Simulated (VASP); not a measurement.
A run of VASP 6.6.1 is set up as follows.

POSCAR

```
Sn8O15
1.0
    4.8274600300      4.8274600300      0.0000000000
   -4.8274600300      4.8274600300      0.0000000000
    0.0000000000      0.0000000000      6.4759066800
Sn O
8 15
Direct
    0.0805458700      0.4860389100      0.2282502700
    0.4733777200      0.0037334700      0.2493224100
   -0.0107918100      0.0007777100      0.0012324600
    0.5059597100      0.5020834000     -0.0043467500
   -0.0403557200      0.4917239600      0.7801527400
    0.5003799200      0.0026118200      0.7526229800
   -0.0085779700     -0.0161028100      0.4985366700
    0.5893773000      0.5048947700      0.4886254000
    0.0156582500      0.8033452200      0.2378304000
    0.4350198100      0.3183248400      0.2522488500
    0.0047048400      0.1921704000      0.2534508500
    0.4591888700      0.6932584900      0.2466244000
    0.2953838100      0.0048648100     -0.0108681300
    0.8097414700      0.4922966900      0.0443429100
    0.2029675200      0.4971361600     -0.0463424500
    0.6825694600      0.0086771100      0.0148502600
   -0.0276962100      0.8049314500      0.7610457800
    0.5167447500      0.3076537600      0.7506331600
   -0.0214776800      0.1906458300      0.7476663300
    0.5158479700      0.6970856800      0.7519003100
    0.2958955800     -0.0022633300      0.5109442900
    0.9833825400      0.5372544400      0.4932995900
    0.6838958100     -0.0000791400      0.4885113200
```

Contents of INCAR.step1:

```
PREC     = Accurate       # precision mode
ENCUT    = 580            # plane-wave cutoff, eV
ISMEAR   = -1             # smearing method
SIGMA    = 0.01           # smearing width, eV
LREAL    = F              # projectors in reciprocal space
LASPH    = T              # aspherical terms in the spheres
NELM     = 120            # most SCF steps
NBANDS   = 118            # bands
GGA      = PE             # functional
ALGO     = Normal         # electronic algorithm
EDIFF    = 1E-5           # SCF threshold, eV
LWAVE    = T              # write WAVECAR
LCHARG   = F              # write CHGCAR
GGA_COMPAT= F
```

Contents of INCAR.step2:

```
PREC     = Accurate       # precision mode
ENCUT    = 580            # plane-wave cutoff, eV
EDIFF    = 1E-6           # SCF threshold, eV
ISMEAR   = -1             # smearing method
SIGMA    = 0.01           # smearing width, eV
LREAL    = F              # projectors in reciprocal space
LASPH    = T              # aspherical terms in the spheres
NELM     = 120            # most SCF steps
ALGO     = Normal         # electronic algorithm
ISIF     = 2              # what is computed and relaxed
LWAVE    = F              # write WAVECAR
LCHARG   = T              # write CHGCAR
METAGGA  = R2SCAN         # meta-GGA
LMIXTAU  = T            
LELF     = T              # ELF
LVHAR    = T            
NBANDS   = 118            # bands
ISTART   = 1            
GGA_COMPAT= F
```

File KPOINTS:

```
Automatic mesh
0
Gamma
  1 1 1
  0.25 0.25 0.25
```

Potentials or basis: VASP PAW PBE potentials, release 64 (Sn_d, O).

Run with:

```console
$ cat potpaw_PBE.64/Sn_d/POTCAR potpaw_PBE.64/O/POTCAR > POTCAR
$ cp INCAR.step1 INCAR
$ mpirun -np 1 vasp_std > vasp.out
$ cp INCAR.step2 INCAR
$ mpirun -np 1 vasp_std > vasp.out
```

Question: Predict the pressure.

Answer: -1.4 GPa.

Question: What does it give for the largest force?

Answer: 0.441 eV/Å.

Question: Predict the band gap on the k mesh.

Answer: 1.67 eV.

Forces on the atoms (eV/Å):
```
Sn  -0.222 -0.196  0.047
Sn   0.033 -0.048  0.014
Sn   0.044 -0.031  0.000
Sn  -0.062 -0.043 -0.060
Sn   0.028  0.163 -0.169
Sn  -0.039 -0.017 -0.019
Sn   0.000 -0.017  0.031
Sn  -0.053 -0.006  0.056
O   -0.092  0.096 -0.052
O    0.113 -0.025 -0.133
O    0.121  0.053 -0.100
O   -0.047  0.062 -0.185
O   -0.018  0.029  0.059
O   -0.009 -0.039 -0.253
O   -0.084 -0.061  0.199
O   -0.022 -0.028 -0.001
O   -0.054  0.042  0.048
O    0.053 -0.170  0.258
O    0.031 -0.010  0.087
O   -0.132  0.085  0.181
O    0.005  0.003 -0.029
O    0.401  0.179  0.039
O    0.002 -0.020 -0.020
```

Caveat: the PAW data sets were made with another functional, which shifts forces and pressure a little; spin-orbit coupling is left out, which moves the levels of the heavy elements.

The r2SCAN single point behind this (23 atoms in its input) took 14 min of wall time on one MPI rank of Intel Xeon (Emerald Rapids). The host was shared with other jobs.
